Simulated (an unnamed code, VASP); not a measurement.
**TePtS in VASP and in the unnamed code**

```
Pt S Te
1.0
     3.95848    0.00000    0.00000
    -1.97924    3.42814    0.00000
     0.00000    0.00000   30.57570
Pt S Te
1 1 1
Direct
  0.33333 0.66667 0.29365
  0.66667 0.33333 0.33642
  0.66667 0.33333 0.25299
```

Change from the starting cell: hydrostatic strain +2.5%.

Alike in both runs: task single point; functional HSE06; k mesh 6 × 6 × 1; no spin polarisation.

|  | VASP | unnamed code |
| --- | --- | --- |
| version | VASP 6.6.1 | unnamed code |
| potentials or method | VASP PAW PBE potentials, release 64 (Pt, S, Te) | plane waves, PAW |
| plane-wave cutoff (eV) | 520 | 420 |
| occupations | gaussian, width 0.01 eV | fixed |
| valence electrons in the cell | 22 | 40 |

The unnamed code gave:

```
gap on the k mesh at the Fermi level (eV) : 1.01
rms of the force components (eV/Å)        : 0.166
```

Problem. Which values does VASP return?

Solution. gap on the k mesh at the Fermi level (eV): 0.97; rms of the force components (eV/Å): 0.205.

Atom by atom the forces differ by 0.046 eV/Å (rms over components). VASP's potentials hold 22 valence electrons a cell and the unnamed code's 40, so a difference there can come from the potentials and not from the codes. The unnamed code's warnings: stress exchange threshold loose, stress scf threshold loose.

Spin-orbit coupling is off throughout.

Run times:

- unnamed code: 165 s of wall time on 4 threads of an Arm Neoverse V2, started by `dft run input.yaml --threads 4 --pin off --max-ram 5529MiB --backend cpu --events-out ev --progress --plain --runs-dir out`.

Each time is that of a single run on a shared host, so it is rough. A run may also have computed things that aren't shown. The unnamed code was a development build. These times show the scale of the cost.
